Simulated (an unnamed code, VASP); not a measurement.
## ScGa3P2 in VASP and in the unnamed code

```
Sc Ga P
1.0
     3.86133    0.00000    0.00000
     0.00000    3.86133    0.00000
     0.00000    0.00000    7.52843
Sc Ga P
1 3 2
Cartesian
  1.9307 1.9307 0.0000
  1.9307 1.9307 3.7642
  0.0000 0.0000 1.9503
  0.0000 0.0000 5.5781
  0.0000 1.9307 0.0000
  1.9307 0.0000 0.0000
```

Alike in both runs: task relaxation of cell and atoms; functional PBE; k mesh 4 × 4 × 2; occupations gaussian, width 0.1 eV; no spin polarisation.

|  | VASP | unnamed code |
| --- | --- | --- |
| version | VASP 6.6.1 | unnamed code |
| potentials or method | VASP PAW PBE potentials, release 64 (Sc_sv, Ga_d, P), cutoff 600 eV | scalar-relativistic, plane waves, PAW |
| valence electrons in the cell | 60 | 60 |

|  | VASP | unnamed code | unnamed code less VASP |
| --- | --- | --- | --- |
| gap on the k mesh at the Fermi level, each at its own relaxed structure (eV) | none | none | - |
| relaxed volume (Å³/atom) | 22.96 | 23.01 | +0.056 |
| relaxed length of the cell vector where the two differ most in proportion (Å) | 5.030 | 5.042 | +0.0122 |

A gap of «none» marks a metal or a gap that the smearing closes.

The k mesh is coarse, so the values compare programs but aren't converged. Noted on VASP's run: the volume moved by over 15 %.

Run times:

|  | VASP | unnamed code |
| --- | --- | --- |
| wall time | not given | 33 s |
| run on | 1 core | 1 thread |
| processor | virtual AMD Turin | AMD EPYC 9R45 (Zen 5) |
| launch command | `mpirun -np 1 vasp_std > vasp.out` | `dft run input.yaml --threads 1 --pin off --max-ram 2560MiB --backend cpu --events-out ev --progress --plain --runs-dir out` |

Each time is that of a single run on a host shared with other jobs, which can slow it. The unnamed code's time covers its whole relaxation, of 18 steps. The unnamed code was a development build. These times show the scale of the cost.
